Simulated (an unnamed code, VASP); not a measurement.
## CdTe in VASP and in the unnamed code

```
Cd Te
1.0
     4.58205    0.00000    0.00000
     0.00000    6.48000    0.00000
     0.00000    0.00000    4.53623
Cd Te
2 2
Direct
  0.00000 0.00000 0.00000
  0.50000 0.50000 0.50000
  0.50000 0.25000 0.00000
  0.00000 0.75000 0.50000
```

Alike in both runs: task single point; functional PBE; k mesh 6 × 4 × 6; occupations gaussian, width 0.01 eV; no spin polarisation.

```csv
,VASP,unnamed code
version,VASP 6.6.1,unnamed code
potentials or method,"VASP PAW PBE potentials, release 64 (Cd, Te)","scalar-relativistic, plane waves, PAW"
plane-wave cutoff (eV),520,420
valence electrons in the cell,36,72
```

```csv
,VASP,unnamed code,unnamed code less VASP
gap on the k mesh at the Fermi level (eV),0.78,0.78,+0.001
least direct gap on the mesh (eV),0.78,0.78,+0.001
```

With one functional, cell and mesh, what is left measures potentials, basis and numerics. VASP's potentials hold 36 valence electrons a cell and the unnamed code's 72, so a difference there can come from the potentials and not from the codes.

Spin-orbit coupling is off throughout.

Time and hardware:

|  | VASP | unnamed code |
| --- | --- | --- |
| wall time | not given | 3.5 s |
| run on | 1 core | 4 threads |
| processor | AMD EPYC 7R13 (Zen 3) | Intel Xeon Platinum 8488C (Sapphire Rapids) |
| launch command | `mpirun -np 1 vasp_std > vasp.out` | `dft run input.yaml --threads 4 --pin off --max-ram 11264MiB --backend cpu --events-out ev --progress --plain --runs-dir out` |

Each time is that of a single run on a shared host, so it is rough. A time includes anything else that the run computed. The unnamed code was a development build.
